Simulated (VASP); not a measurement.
Here is a VASP 6.6.1 calculation.

Contents of INCAR:

```
PREC = Accurate ; ENCUT = 500
EDIFF = 1E-6 ; ISMEAR = 0
SIGMA = 0.1 ; LREAL = F
LASPH = T ; NELM = 120
ALGO = Normal ; ISIF = 2
LWAVE = F ; LCHARG = F
GGA = PE ; NBANDS = 54
GGA_COMPAT = F
```

The input KPOINTS:

```
Automatic mesh
0
Gamma
  12 12 2
```

File POSCAR:

```
Zr7B
1.0
    3.3355275302      0.0000000000      0.0000000000
   -1.6677637651      2.8886515762      0.0000000000
    0.0000000000      0.0000000000     18.5435861419
Zr B
7 1
Direct
    0.6666666667      0.3333333333      0.9268647192
    0.3333333333      0.6666666667      0.0731352808
    0.6666666667      0.3333333333      0.2243823269
    0.3333333333      0.6666666667      0.3602849425
    0.3333333333      0.6666666667      0.7756176731
    0.6666666667      0.3333333333      0.6397150575
    0.0000000000      0.0000000000      0.5000000000
    0.0000000000      0.0000000000      0.0000000000
```

Potentials or basis: VASP PAW PBE potentials, release 64 (Zr_sv, B).

Launch:

```console
$ cat potpaw_PBE.64/Zr_sv/POTCAR potpaw_PBE.64/B/POTCAR > POTCAR
$ mpirun -np 1 vasp_std > vasp.out
```

Problem. Predict the band gap on the k mesh.

Solution. Zero (an odd number of electrons rules out a gap without spin polarisation).

Problem. What does it give for the pressure?

Solution. -2.5 GPa.

Problem. What does it give for the largest force?

Solution. 0.010 eV/Å.

Forces on the atoms (eV/Å):
```
Zr   0.000  0.000 -0.010
Zr   0.000  0.000  0.010
Zr   0.000  0.000  0.000
Zr   0.000  0.000  0.000
Zr   0.000  0.000  0.000
Zr   0.000  0.000  0.000
Zr   0.000  0.000  0.000
B    0.000  0.000  0.000
```

The PBE single point behind this (8 atoms in its input) took 8.3 min of wall time on one MPI rank of virtual AMD Turin. The host was shared, so the time is rough.
